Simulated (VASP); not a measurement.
# Ga5O8 (a cell with a defect) in VASP: single point with PBE

Aim: the single point of Ga5O8 (a cell with a defect) with PBE.

All numbers are computed with VASP 6.6.1; they aren't measurements. Logs are shortened: lines on timing, memory, paths and dates and some standing lists are left out, and cuts for length are marked.

## (1) The cell of the first run

The cell holds a defect, 39 atoms: a = 5.399 Å, b = 10.798 Å, c = 10.798 Å, α = 55.86°, β = 55.86°, γ = 55.86°.

## (2) Single point, PBE, collinear spin

INCAR reads:

```
PREC     = Accurate       # precision mode
ENCUT    = 520            # plane-wave cutoff, eV
EDIFF    = 1E-6           # SCF threshold, eV
ISMEAR   = -1             # smearing method
SIGMA    = 0.01           # smearing width, eV
LREAL    = Auto         
LASPH    = True           # aspherical terms in the spheres
NELM     = 200            # most SCF steps
ALGO     = Normal         # electronic algorithm
ISIF     = 2              # what is computed and relaxed
LWAVE    = False          # write WAVECAR
LCHARG   = True           # write CHGCAR
ISPIN    = 2              # spin polarisation
MAGMOM   = 0 0 0 0 0 0 0 0 0 0 0 0 0 0 0 0 0.01 0 0.77 0.04 0.01 0.03 0 0.01 0 0.02 0.05 0 0 0 0 0.01 0.01 0 0 0 0 0.01 0.02 # initial moments
LORBIT   = 11             # projections on sites
NUPDOWN  = 1.0            # fixed moment
GGA      = PE             # functional
LELF     = True           # ELF
LVHAR    = True         
NBANDS   = 198            # bands
NELECT   = 341.0        
GGA_COMPAT= False
```

KPOINTS reads:

```
regular mesh
0
Gamma
  1 1 1
```

POSCAR reads:

```
Ga5O8
1.0
    2.5289754500      1.4601046700      4.5413080100
   -5.0579508900      2.9202093400      9.0826160100
    0.0000000000     -5.8404185800      9.0826160400
Ga O
15 24
Direct
    0.7485967174      0.3692981132      0.3807662639
    0.1336599870      0.0725518760      0.0770452034
    0.3557195639      0.1715149204      0.1760711591
    0.8443875533      0.4280995288      0.9341235354
    0.6340245968      0.3314280183      0.8122608687
    0.1603638300      0.0646944180      0.5763195180
    0.3366631236      0.1740577941      0.6859617235
    0.8633391514      0.9384481230      0.4192352769
    0.6528366265      0.8165792613      0.3225681802
    0.1497281684      0.5741894149      0.0766089081
    0.3473590414      0.6743142751      0.1764175613
    0.8487490545      0.9283640004      0.9291672521
    0.6485329738      0.8214808842      0.8220296386
    0.1417041203      0.5745344912      0.5790399761
    0.3637470689      0.6735497203      0.6781416304
    0.7463680046      0.2145503948      0.0345181554
    0.4515166901      0.0221838106      0.3798450348
    0.1007108903      0.3690900544      0.2081042050
    0.2461698294      0.2703133116      0.4811270179
    0.9640777863      0.1280324913      0.2650738357
    0.5467174501      0.4931675027      0.1091252349
    0.7486848099      0.1927840988      0.5571837136
    0.4431138590      0.0216738109      0.8819906672
    0.0460772557      0.3706722919      0.7284178774
    0.2505663684      0.2847493433      0.9585345193
    0.9388558120      0.1290236528      0.7768982256
    0.5330061856      0.4856090167      0.6227303329
    0.7486021019      0.7167606836      0.0338947740
    0.3972529076      0.5424997020      0.3813864523
    0.0541274512      0.8716741406      0.2283298180
    0.2467332756      0.7920751869      0.4658549262
    0.9507104149      0.6417134863      0.2574918925
    0.5576139016      0.9775567172      0.1195909006
    0.7510253774      0.7160329984      0.5360687539
    0.4431790506      0.5223168426      0.8790885881
    0.0541563727      0.8685960446      0.7288373593
    0.2487736636      0.7962925254      0.9542159319
    0.9397370988      0.6309604663      0.7731153361
    0.5578948456      0.9736127288      0.6216216876
```

Potentials or basis: VASP PAW PBE potentials, release 64 (Ga_d, O).

The run is started by

```
$ cat potpaw_PBE.64/Ga_d/POTCAR potpaw_PBE.64/O/POTCAR > POTCAR
$ mpirun -np 1 vasp_gam > vasp.out
```

OUTCAR:

```text
PREC = Accurate
   ENCUT = 520
   EDIFF = 1E-6
   ISMEAR = -1
   LREAL = Auto
   LASPH = True
   NELM = 200
   ISIF = 2
   ISPIN = 2
   LORBIT = 11
   NUPDOWN = 1.0
   GGA = PE
   NELECT = 341.0

 ion  position               nearest neighbor table
   1  0.749  0.369  0.381-  18 1.76  29 1.76  22 1.79
   2  0.134  0.073  0.077-  16 1.90  30 1.96  23 1.96  20 2.00  33 2.13  25 2.17   3 2.81   8 2.86

   3  0.356  0.172  0.176-  18 1.89  16 1.92  20 1.99  17 2.02  33 2.02  25 2.20   2 2.81
   4  0.844  0.428  0.934-  21 1.86  25 1.91  38 2.02  35 2.09  24 2.14  16 2.17  10 2.92
   5  0.634  0.331  0.812-  25 1.91  27 1.91  26 1.96  35 2.07  24 2.08  16 2.26  15 2.86
   6  0.160  0.065  0.576-  22 1.91  17 1.93  36 1.98  39 2.02  19 2.06  26 2.11   7 2.79
   7  0.337  0.174  0.686-  22 1.91  24 1.93  23 1.98  26 2.02  19 2.07  39 2.11   6 2.79
   8  0.863  0.938  0.419-  31 1.91  20 1.91  39 1.96  30 2.07  17 2.08  34 2.26   2 2.86
   9  0.653  0.817  0.323-  32 1.86  31 1.91  33 2.02  30 2.09  17 2.14  34 2.17  11 2.92
  10  0.150  0.574  0.077-  18 1.92  28 1.96  32 1.97  21 1.97  35 1.98  37 2.21  11 2.71   4 2.92
[... 8 lines left out ...]
  16  0.746  0.215  0.035-   2 1.90   3 1.92   4 2.17   5 2.26
  17  0.452  0.022  0.380-   6 1.93   3 2.02   8 2.08   9 2.14
  18  0.101  0.369  0.208-   1 1.76   3 1.89  10 1.92
  19  0.246  0.270  0.481-   6 2.06   7 2.07
  20  0.964  0.128  0.265-   8 1.91   3 1.99   2 2.00
  21  0.547  0.493  0.109-   4 1.86  11 1.97  10 1.97
  22  0.749  0.193  0.557-   1 1.79   6 1.91   7 1.91
  23  0.443  0.022  0.882-   2 1.96   7 1.98  12 2.07  13 2.10
  24  0.046  0.371  0.728-   7 1.93  14 2.02   5 2.08   4 2.14
  25  0.251  0.285  0.959-   5 1.91   4 1.91   2 2.17   3 2.20
  26  0.939  0.129  0.777-   5 1.96  12 1.98   7 2.02   6 2.11
  27  0.533  0.486  0.623-   5 1.91  14 1.99  15 1.99
  28  0.749  0.717  0.034-  11 1.96  10 1.96  12 2.14  13 2.15
  29  0.397  0.542  0.381-   1 1.76  14 1.89  11 1.92
  30  0.054  0.872  0.228-   2 1.96  11 1.98   8 2.07   9 2.09
  31  0.247  0.792  0.466-   8 1.91   9 1.91  15 2.17  14 2.20
  32  0.951  0.642  0.257-   9 1.86  10 1.97  11 1.97
  33  0.558  0.978  0.120-  12 1.91   3 2.02   9 2.02   2 2.13
  34  0.751  0.716  0.536-  15 1.90  14 1.92   9 2.17   8 2.26
  35  0.443  0.522  0.879-  15 1.96  10 1.98   5 2.07   4 2.09
  36  0.054  0.869  0.729-  15 1.96   6 1.98  13 2.07  12 2.10
  37  0.249  0.796  0.954-  13 1.88  12 1.88  10 2.21  11 2.21
  38  0.940  0.631  0.773-  13 1.91   4 2.02  14 2.02  15 2.13
  39  0.558  0.974  0.622-   8 1.96  13 1.98   6 2.02   7 2.11

  LATTYP: Found a base centered monoclinic cell.
 ALAT       =    14.7964817495
 B/A-ratio  =     0.6836693984
 C/A-ratio  =     0.3648959286
 COS(beta)  =    -0.0893299994

  Lattice vectors:

 A1 = (   7.5869263400,  -1.4601046700,  -4.5413080000)
 A2 = (   2.5289754500,   7.3005232500,  -4.5413080300)
 A3 = (   2.5289754500,   1.4601046700,   4.5413080100)

Analysis of symmetry for initial positions (statically):
=====================================================================
 Subroutine PRICEL returns:
 Original cell was already a primitive cell.

 Routine SETGRP: Setting up the symmetry group for a
 base centered monoclinic supercell.

 Subroutine GETGRP returns: Found  1 space group operations
 (whereof  1 operations were pure point group operations)
 out of a pool of  4 trial point group operations.

The static configuration has the point symmetry C_1 .

Analysis of symmetry for dynamics (positions and initial velocities):
=====================================================================
 Subroutine PRICEL returns:
 Original cell was already a primitive cell.

 Routine SETGRP: Setting up the symmetry group for a
 base centered monoclinic supercell.

 Subroutine GETGRP returns: Found  1 space group operations
 (whereof  1 operations were pure point group operations)
 out of a pool of  4 trial point group operations.

The dynamic configuration has the point symmetry C_1 .

Analysis of structural, dynamic, and magnetic symmetry:
=====================================================================
 Subroutine PRICEL returns:
 Original cell was already a primitive cell.

[... 143 lines left out ...]
   dimension x,y,z NGXF=    80 NGYF=  160 NGZF=  160
   ions per type =              15  24
   NGX,Y,Z   is equivalent  to a cutoff of  12.32, 12.32, 12.32 a.u.
   NGXF,Y,Z  is equivalent  to a cutoff of  24.63, 24.63, 24.63 a.u.
 SYSTEM =  unknown system
   PREC   = accura    normal or accurate (medium, high low for compatibility)
   ISTART =      0    job   : 0-new  1-cont  2-samecut
   ICHARG =      2    charge: 1-file 2-atom 10-const
   ISPIN  =      2    spin polarized calculation?
   LNONCOLLINEAR =      F non collinear calculations
   LSORBIT =      F    spin-orbit coupling
   LASPH  =      T    aspherical Exc in radial PAW
   ENCUT  =  520.0 eV  38.22 Ry    6.18 a.u.  10.04 20.08 20.08*2*pi/ulx,y,z
   NELM   =    200;   NELMIN=  2; NELMDL= -5     # of ELM steps
   EDIFF  = 0.1E-05   stopping-criterion for ELM
   LREAL  =      T    real-space projection
   EDIFFG = 0.1E-04   stopping-criterion for IOM
   NSW    =      0    number of steps for IOM
   IBRION =     -1    ionic relax: 0-MD 1-quasi-New 2-CG
   NFREE  =      0    steps in history (QN), initial steepest desc. (CG)
   ISIF   =      2    stress and relaxation
   ISYM   =      2    0-nonsym 1-usesym 2-fastsym
   POTIM  = 0.5000    time-step for ionic-motion
   TEBEG  =    0.0;   TEEND  =   0.0 temperature during run
   PSTRESS=    0.0 pullay stress
   NELECT =     341.0000    total number of electrons
   NUPDOWN=       1.0000    fix difference up-down
   EMIN   =  10.00;   EMAX   =-10.00  energy-range for DOS
   EFERMI =   0.00;   METHOD = LEGACY
   ISMEAR =    -1;   SIGMA  =   0.01  broadening in eV -4-tet -1-fermi 0-gaus
   EFERMI_NEDOS =   21; number of points for ismear=-14 and -15
   IALGO  =     38    algorithm
   IMIX   =      4    mixing-type and parameters
     AMIX     =   0.40;   BMIX     =  1.00
     AMIX_MAG =   1.60;   BMIX_MAG =  1.00
  volume/ion in A,a.u.               =      10.32        69.64
  Fermi-wavevector in a.u.,A,eV,Ry     =   1.549123  2.927419 32.651036  2.399783
  Thomas-Fermi vector in A             =   2.653975
   LORBIT       =     11    0 simple, 1 ext, 2 COOP (PROOUT), +10 PAW based schemes
   GGA     = PE    functional components
   LHFCALC =     F    Hartree Fock is set to
   AEXX    =    0.0000 exact exchange contribution
   IVDW    =     0    specifies the selected vdW correction
   LEPSILON=     F    determine dielectric tensor
   LRPA    =     F    only Hartree local field effects (RPA)
 spin polarized calculation
  energy-cutoff  :      520.00
  volume of cell :      402.46
 maximum number of plane-waves:      5405
   NGX = 21   NGY = 41   NGZ = 41

 number of electron     341.0000006 magnetization       0.9999999

 Free energy of the ion-electron system (eV)
  ---------------------------------------------------
  ext. energy  EPLUGINS =         0.00000000
  ---------------------------------------------------
  free energy    TOTEN  =      -214.33759670 eV

  energy without entropy =     -214.33759670  energy(sigma->0) =     -214.33759670

 E-fermi :   4.2953     XC(G=0): -11.7442

 val. band max:        4.0442576986   @ k =   0.0000   0.0000   0.0000
 cond. band min:       4.5358668280   @ k =   0.0000   0.0000   0.0000
 fundamental gap:      0.4916091294
 Fermi energy:         4.2700459661

 spin component 1

 k-point     1 :       0.0000    0.0000    0.0000
  band No.  band energies     occupation
      1     -15.1752      1.00000
      2     -14.5559      1.00000
      3     -14.3951      1.00000
      4     -14.2716      1.00000
      5     -14.1537      1.00000
      6     -14.1087      1.00000
[... 174 lines left out ...]
    181      10.4454      0.00000
    182      10.5522      0.00000
 Fermi energy:         4.2952967690

 spin component 2

 k-point     1 :       0.0000    0.0000    0.0000
  band No.  band energies     occupation
      1     -15.1384      1.00000
      2     -14.5132      1.00000
      3     -14.3905      1.00000
      4     -14.2640      1.00000
      5     -14.1445      1.00000
      6     -14.1025      1.00000
[... 174 lines left out ...]
    181      10.4519      0.00000
    182      10.5733      0.00000
 [bands above 182 left out]

------------------------ aborting loop because EDIFF is reached ----------------------------------------

  FORCE on cell =-STRESS in cart. coord.  units (eV):
  Direction    XX          YY          ZZ          XY          YZ          ZX
  --------------------------------------------------------------------------------------
  -------------------------------------------------------------------------------------
  Total       31.7673046     39.1943695     28.8435643     -6.3643579     -0.9977841     -1.8465970
  in kB      126.4649424    156.0319249    114.8255967    -25.3363690     -3.9721564     -7.3512622
  external PRESSURE =     132.4408213 kB  Pullay stress =       0.0000000 kB

 VOLUME and BASIS-vectors are now :
 -----------------------------------------------------------------------------
  energy-cutoff  :      520.00
  volume of cell :      402.46
      direct lattice vectors                 reciprocal lattice vectors
     2.528975450  1.460104670  4.541308010     0.197708523  0.114147069  0.073400291
    -5.057950890  2.920209340  9.082616010    -0.098854261  0.057073535  0.036700146
     0.000000000 -5.840418580  9.082616040    -0.000000000 -0.114147069  0.036700146

 POSITION                                       TOTAL-FORCE (eV/Angst)
 -----------------------------------------------------------------------------------
      0.02529     -0.05238     10.21216        -0.034713      0.039742     -0.000168
     -0.02894     -0.04295      1.96572         0.014403      0.018226     -0.018569
      0.03209     -0.00808      4.77242         0.016144      0.026885      0.040504
     -0.02987     -2.97264     16.20717         0.002080      0.000146      0.005302
     -0.07291     -2.85036     13.26699        -0.001540     -0.016904     -0.018372
      0.07834     -2.94288      6.55035        -0.027349     -0.018106     -0.009799
[... 31 lines left out ...]
     -0.81479     -1.30067     17.02032         0.014413     -0.008181      0.012892
     -3.51358      0.02721     17.02247        -0.005909      0.008347     -0.003001
 -----------------------------------------------------------------------------------
    total drift:                                0.000776     -0.002928      0.006392

  FREE ENERGIE OF THE ION-ELECTRON SYSTEM (eV)
  ---------------------------------------------------
  free  energy   TOTEN  =      -214.3375966979 eV

  energy  without entropy=     -214.3375966979  energy(sigma->0) =     -214.33759670

 total charge

# of ion       s       p       d       tot
------------------------------------------
    1        0.783   0.874  10.262  11.919
    2        0.681   0.740  10.248  11.669
    3        0.671   0.746  10.263  11.680
    4        0.679   0.725  10.237  11.642
    5        0.679   0.729  10.241  11.649
    6        0.672   0.747  10.262  11.682
[... 31 lines left out ...]
   38        1.557   3.521   0.000   5.078
   39        1.556   3.520   0.000   5.076
--------------------------------------------------
tot         47.575  95.534 153.801 296.910

 magnetization (x)

# of ion       s       p       d       tot
------------------------------------------
    1       -0.000  -0.002  -0.000  -0.003
    2       -0.000  -0.000   0.001  -0.000
    3       -0.001  -0.000   0.000  -0.000
    4       -0.000   0.000   0.000  -0.000
    5       -0.001  -0.001   0.000  -0.001
    6       -0.003  -0.005  -0.001  -0.009
[... 31 lines left out ...]
   38        0.000   0.011   0.000   0.011
   39       -0.000   0.014   0.000   0.013
--------------------------------------------------
tot         -0.002   0.806   0.003   0.807
```

Run time: 10 min. Hardware: 1 thread of Oxide Virtual Turin-like, shared host; peak memory 0.71 GiB.

Results:

```
Free energy                                           : -214.3376 eV
Largest force                                         : 0.071 eV/Å
Net moment                                            : 1.00 μB per cell
Site moments                                          : Ga -0.00, -0.01, +0.00 (each value once); O +0.00, +0.01, -0.00, +0.64, +0.04, +0.02 (each value once) μB
Valence electrons inside the program's atomic spheres : Ga 11.92, 11.67, 11.68, 11.64, 11.65, 11.69 (each value once); O 5.08, 5.06, 5.12, 4.86, 5.04, 5.07, 5.10 (each value once)
```

Forces on the atoms (eV/Å):
```
Ga  -0.035  0.040  0.000
Ga   0.014  0.018 -0.019
Ga   0.016  0.027  0.041
Ga   0.002  0.000  0.005
Ga  -0.002 -0.017 -0.018
Ga  -0.027 -0.018 -0.010
Ga   0.022  0.023  0.012
Ga   0.017 -0.009  0.014
Ga   0.003 -0.002 -0.005
Ga   0.010 -0.005 -0.026
Ga   0.002 -0.016  0.031
Ga   0.008 -0.012  0.010
Ga   0.009 -0.013 -0.007
Ga  -0.016  0.004 -0.044
Ga  -0.023 -0.005  0.017
O    0.027  0.019  0.019
O    0.000 -0.011 -0.022
O    0.008 -0.002 -0.010
O   -0.036  0.060  0.008
O   -0.059  0.004  0.027
O    0.026 -0.022  0.008
O    0.001 -0.021 -0.005
O    0.018 -0.008  0.011
O    0.013 -0.010  0.015
O   -0.023 -0.028 -0.041
O   -0.008  0.009  0.010
O    0.029  0.043 -0.021
O    0.002  0.006  0.006
O    0.013 -0.016  0.008
O    0.004  0.016 -0.011
O    0.029  0.005  0.041
O    0.010 -0.024 -0.022
O   -0.003 -0.013 -0.017
O   -0.029 -0.011 -0.015
O   -0.015  0.001  0.015
O   -0.004 -0.026 -0.012
O   -0.015  0.010 -0.004
O    0.014 -0.008  0.013
O   -0.006  0.008 -0.003
```

Caveat: the k points lie up to 1.17 Å⁻¹ apart, too coarse for converged energies, forces and pressures; the cell carries a net charge on a neutralising background, which shifts energy and pressure; the cell is charged against a uniform background, so pressure and absolute levels hang on convention; the total moment is fixed, so each spin has its own Fermi level and the state may be an excited one.
